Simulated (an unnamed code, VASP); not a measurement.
**LiTaO3 in VASP and in the unnamed code**

```
CELL_PARAMETERS angstrom
2.56847 1.48291 4.59972
-2.56847 1.48291 4.59972
0.00000 -2.96581 4.59972
ATOMIC_POSITIONS crystal
Li 0.28324 0.28324 0.28324
Li 0.78324 0.78324 0.78324
Ta 0.00020 0.00020 0.00020
Ta 0.50020 0.50020 0.50020
O 0.11639 0.36570 0.72557
O 0.72557 0.11639 0.36570
O 0.36570 0.72557 0.11639
O 0.22557 0.86570 0.61639
O 0.86570 0.61639 0.22557
O 0.61639 0.22557 0.86570
```

Alike in both runs: functional r2SCAN; k mesh 6 × 6 × 6; occupations gaussian, width 0.02 eV; no spin polarisation.

The unnamed code relaxed the structure, and its values are those at the end. VASP's run is a single point on that final structure, the one shown.

|  | VASP | unnamed code |
| --- | --- | --- |
| version | VASP 6.6.1 | unnamed code |
| potentials or method | VASP PAW PBE potentials, release 64 (Li_sv, Ta_pv, O) | scalar-relativistic, plane waves, PAW |
| plane-wave cutoff (eV) | 830 | 500 |
| valence electrons in the cell | 64 | 68 |

The unnamed code gave:

* gap on the k mesh at the Fermi level (eV): 4.35
* least direct gap on the mesh (eV): 4.37
* pressure (GPa): 0.0
* rms of the force components (eV/Å): 0.006

Task: Estimate VASP's values.

Result: gap on the k mesh at the Fermi level (eV): 4.33; least direct gap on the mesh (eV): 4.35; pressure (GPa): 1.1; rms of the force components (eV/Å): 0.050.

VASP's potentials were made for PBE, not for r2SCAN. VASP's potentials hold 64 valence electrons a cell and the unnamed code's 68, so a difference there can come from the potentials and not from the codes.

Neither program's run includes spin-orbit coupling.

Time and hardware:

- unnamed code: 100 s of wall time on 2 threads of an Arm Neoverse V1, started by `dft run input.yaml --threads 2 --pin off --max-ram 5120MiB --backend cpu --events-out ev --progress --plain --runs-dir out`.

Each time is that of a single run on a host shared with other jobs, which can slow it. The unnamed code's time covers its whole relaxation, of 6 steps. The unnamed code was a development build. These times show the scale of the cost.
